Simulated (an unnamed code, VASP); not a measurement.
## Two plane-wave programs on Te2Mo

File POSCAR:

```
Te2Mo
1.0
    3.4189067130      0.0000000000      0.0000000000
   -1.7094533565      2.9608600667      0.0000000000
    0.0000000000      0.0000000000     31.5341825584
Mo Te
1 2
Direct
    0.3333333333      0.6666666667      0.2854045759
    0.6666666667      0.3333333333      0.3438544772
    0.6666666667      0.3333333333      0.2269546747
```

Contents of INCAR.step1:

```
PREC = Accurate ; ENCUT = 520
ISMEAR = -1 ; SIGMA = 0.02
LREAL = False ; LASPH = True
NELM = 150 ; MAGMOM = 0 0 0 0 0 0 0 0 0
LSORBIT = True ; GGA_COMPAT = False
LMAXMIX = 4 ; LDIPOL = True
IDIPOL = 3 ; DIPOL = 0.5 0.5 0.285
NBANDS = 39 ; GGA = PE
ALGO = Normal ; EDIFF = 1E-4
LWAVE = True ; LCHARG = False
KPAR = 4
```

The input INCAR.step2:

```
PREC = Accurate ; ENCUT = 520
EDIFF = 1E-6 ; ISMEAR = -1
SIGMA = 0.02 ; LREAL = False
LASPH = True ; NELM = 150
ALGO = Normal ; ISIF = 2
LWAVE = False ; LCHARG = False
MAGMOM = 0 0 0 0 0 0 0 0 0 ; LORBIT = 11
LSORBIT = True ; GGA_COMPAT = False
LORBMOM = True ; LMAXMIX = 4
LDIPOL = True ; IDIPOL = 3
DIPOL = 0.5 0.5 0.285 ; METAGGA = R2SCAN
LMIXTAU = True ; NBANDS = 39
ISTART = 1 ; KPAR = 4
```

File KPOINTS:

```
Automatic mesh
0
Gamma
  12 12 1
```

Input for the unnamed code:

```yaml
crystal:
  lattice:
    - [3.418906713, 0.0, 0.0]
    - [-1.7094533565, 2.9608600667, 0.0]
    - [0.0, 0.0, 31.5341825584]
  atoms:
    - { symbol: Mo, position: [0.3333333333, 0.6666666667, 0.2854045759] }
    - { symbol: Te, position: [0.6666666667, 0.3333333333, 0.3438544772] }
    - { symbol: Te, position: [0.6666666667, 0.3333333333, 0.2269546747] }
  periodic: [true, true, false]
kpoints:
  mp_grid: { grid: [12, 12, 1] }
  band_path:
    path:
      - [0.0, 0.0, 0.0]
      - [0.5, 0.0, 0.0]
      - [0.3333333333, 0.3333333333, 0.0]
      - [0.0, 0.5, 0.0]
      - [0.190104, 0.190104, 0.0]
    npoints: 1
hamiltonian:
  xc: r2scan
scf:
  occupations: { method: fermi_dirac, width: 0.02 }
  n_extra_bands: 8
magnetization:
  noncollinear: true
  spin_orbit: true
output:
  forces: true
  stress: true
  eigenvalues: true
```

Change from the starting cell: hydrostatic strain -4.0%.

Alike in both runs: task single point; functional r2SCAN; k mesh 12 × 12 × 1; occupations fermi-dirac, width 0.02 eV; non-collinear spin, spin-orbit coupling.

|  | VASP | unnamed code |
| --- | --- | --- |
| version | VASP 6.6.1 | unnamed code |
| potentials or method | VASP PAW PBE potentials, release 64 (Mo_sv, Te) | plane waves, PAW |
| plane-wave cutoff (eV) | 520 | 500 |
| valence electrons in the cell | 26 | 46 |

|  | VASP | unnamed code | unnamed code less VASP |
| --- | --- | --- | --- |
| rms of the force components (eV/Å) | 0.021 | 0.007 | -0.0145 |

VASP's potentials were made for PBE, not for r2SCAN. Atom by atom the forces differ by 0.015 eV/Å (rms over components). The functional is the same, so the differences come from potentials, cutoffs and numerics. VASP's potentials hold 26 valence electrons a cell and the unnamed code's 46, so a difference there can come from the potentials and not from the codes.

Time and hardware:

- unnamed code: 43 s of wall time on 1 NVIDIA H100 GPU, with 2 threads of an AMD EPYC 7R13 (Zen 3).

Each run was timed once on a host shared with other jobs, which can slow it. A time includes anything else that the run computed. The unnamed code was a development build. These times show the scale of the cost.
